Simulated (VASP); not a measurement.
LaP: electric field gradients with LDA

Crystal: LaP.

```
La P
1.0
    -0.06025    2.98238    2.98238
     2.98238   -0.06025    2.98238
     2.98238    2.98238   -0.06025
La P
1 1
Direct
  0.00000 0.00000 0.00000
  0.50000 0.50000 0.50000
```

This cell differs from its parent crystal: equal xy, yz and zx shear strains of -2 %.

| Quantity | Value |
| --- | --- |
| Program | VASP 6.6.1 |
| Task | electric field gradients |
| Functional | LDA |
| Potentials or basis | VASP PAW LDA potentials, release 64 (La, P) |
| Cutoff | 520 eV |
| k mesh | 10 × 10 × 10 |
| Occupations | fermi-dirac, width 0.03 eV |
| Spin | no spin polarisation |
| Dipole correction | no |
| Further INCAR settings | ALGO = Normal; EDIFF = 1e-08; NBANDS = 15 |

The pressure is -3.3 GPa and the band gap on the k mesh is zero (bands 8 and 9 overlap by 0.22 eV). The largest electric field gradient by atom is La +6.8; P +0.4 V/Å².

Stress tensor (GPa, compression positive):
```
-3.28  0.64  0.64
 0.64 -3.28  0.64
 0.64  0.64 -3.28
```

Levels at points of the mesh, in eV from the Fermi level:
```csv
k point,band 6,band 7,band 8,band 9,band 10,band 11
"(0.00, 0.00, 0.00)",0.07,0.07,0.17,1.64,1.64,1.91
"(0.50, 0.00, 0.00)",-3.06,-1.70,-1.52,2.36,2.63,2.65
"(0.50, 0.50, 0.00)",-0.86,-0.15,-0.14,-0.05,2.77,2.81
"(0.50, 0.50, 0.50)",-3.05,-1.77,-1.77,2.40,2.62,2.62
```

Electric field gradients, principal values (V/Å²):
```
atom   least  middle  greatest (by size)
1 La  -3.402  -3.402               6.805
 2 P  -0.186  -0.186               0.373
```

Run time: 75 s on 1 thread of Intel(R) Xeon(R) Platinum 8375C CPU @ 2.90GHz (Ice Lake) (shared host), peak memory 0.24 GiB.

Caveat: the cell differs from its parent crystal (equal xy, yz and zx shear strains of -2 %); the cell stands under tension; semilocal functionals underestimate gaps, and a narrow one can read as zero; without QUAD_EFG the Cq values of the log hold for a quadrupole moment of 1 mb, not for the nuclei; spin-orbit coupling is left out, which moves the levels of the heavy elements.
